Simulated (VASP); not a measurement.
A run of VASP 6.6.1 is set up as follows.

INCAR

```
  PREC = Accurate
  ENCUT = 520
  EDIFF = 1E-6
  ISMEAR = -1
  SIGMA = 0.01
  LREAL = F
  LASPH = T
  NELM = 120
  ALGO = Normal
  ISIF = 2
  LWAVE = F
  LCHARG = F
  GGA = PE
  NELECT = 254.0
  NBANDS = 148
  GGA_COMPAT = F
```

The input KPOINTS:

```
Automatic mesh
0
Gamma
  1 1 1
```

File POSCAR:

```
YGa11O17
1.0
    0.0000000000      9.2496621800      0.0000000000
   -1.3977182400      0.0000000000      5.7085775500
    6.2279771500     -1.5416103600      0.0067278600
Ga O Y
11 17 1
Direct
    0.1104067489      0.6724755498      0.6611785775
    0.2111558974      0.3064189781      0.3004790453
    0.2943025502      0.1955430269      0.8150832355
    0.0341798916      0.7869379458      0.1388078503
    0.5512307421      0.3271899095      0.3130867611
    0.6451472310      0.1917456050      0.8418728622
    0.3355828670      0.8283943781      0.3227380724
    0.7754613466      0.6656504551      0.6950770455
    0.8875791846      0.3271287545      0.2978863285
    0.9668060360      0.2089802130      0.7992175635
    0.7835845960      0.8466957905      0.3043821406
    0.1923559402      0.7327721126      0.0085180264
    0.1561162464      0.2299911345      0.9776892626
    0.2480309049      0.4078612819      0.6326166354
    0.0631531203      0.5726217260      0.3371583061
    0.0445818784      0.0972579299      0.3044146268
    0.2853792958      0.8943957889      0.6315598425
    0.4896491131      0.3272452436      0.9724937164
    0.6219396896      0.3965067936      0.6431065470
    0.3950792789      0.5509436816      0.3768157830
    0.3850358877      0.1014876697      0.2718796923
    0.6141500290      0.8822392167      0.7092160961
    0.8328443763      0.7347246046      0.0232605983
    0.8412352060      0.2645682678      0.9830699292
    0.9423745853      0.4490195748      0.6437315937
    0.7213626189      0.5762877571      0.3632327347
    0.7050426595      0.1162144821      0.2498190930
    0.9205730389      0.9025314371      0.6142692455
    0.4575945210      0.6406932913      0.7627230901
```

Potentials or basis: VASP PAW PBE potentials, release 64 (Ga_d, O, Y_sv).

Run with:

```sh
$ cat potpaw_PBE.64/Ga_d/POTCAR potpaw_PBE.64/O/POTCAR potpaw_PBE.64/Y_sv/POTCAR > POTCAR
$ mpirun -np 1 vasp_gam > vasp.out
```

**Question.** Predict the largest force.

**Answer.** 0.051 eV/Å.

Forces in eV/Å, atoms in the order of the input:
```
Ga   0.019  0.005  0.040
Ga   0.001  0.008  0.000
Ga   0.003 -0.007 -0.002
Ga   0.013 -0.005  0.002
Ga  -0.012  0.000 -0.002
Ga   0.005  0.011 -0.018
Ga   0.001  0.018  0.010
Ga   0.024 -0.001  0.009
Ga  -0.002 -0.009  0.012
Ga   0.008 -0.007  0.010
Ga  -0.013 -0.011  0.008
O   -0.033  0.037 -0.012
O    0.005  0.004 -0.006
O    0.007  0.013 -0.001
O   -0.019  0.006  0.016
O    0.020 -0.002 -0.023
O    0.001  0.014 -0.015
O    0.011 -0.004  0.024
O    0.014 -0.018 -0.005
O    0.009 -0.006  0.008
O   -0.008  0.009 -0.015
O   -0.010 -0.027 -0.002
O   -0.025 -0.018 -0.013
O   -0.004  0.011  0.008
O    0.003 -0.011 -0.018
O   -0.018 -0.005 -0.010
O   -0.013 -0.015 -0.013
O    0.001  0.012 -0.005
Y    0.013 -0.003  0.014
```

Caveat: the k points lie up to 1.10 Å⁻¹ apart, too coarse for converged energies, forces and pressures; the cell carries a net charge on a neutralising background, which shifts energy and pressure.

The PBE single point behind this (29 atoms in its input) needed 2.4 min on one MPI rank of Intel Xeon 8481C. The host was shared with other jobs.
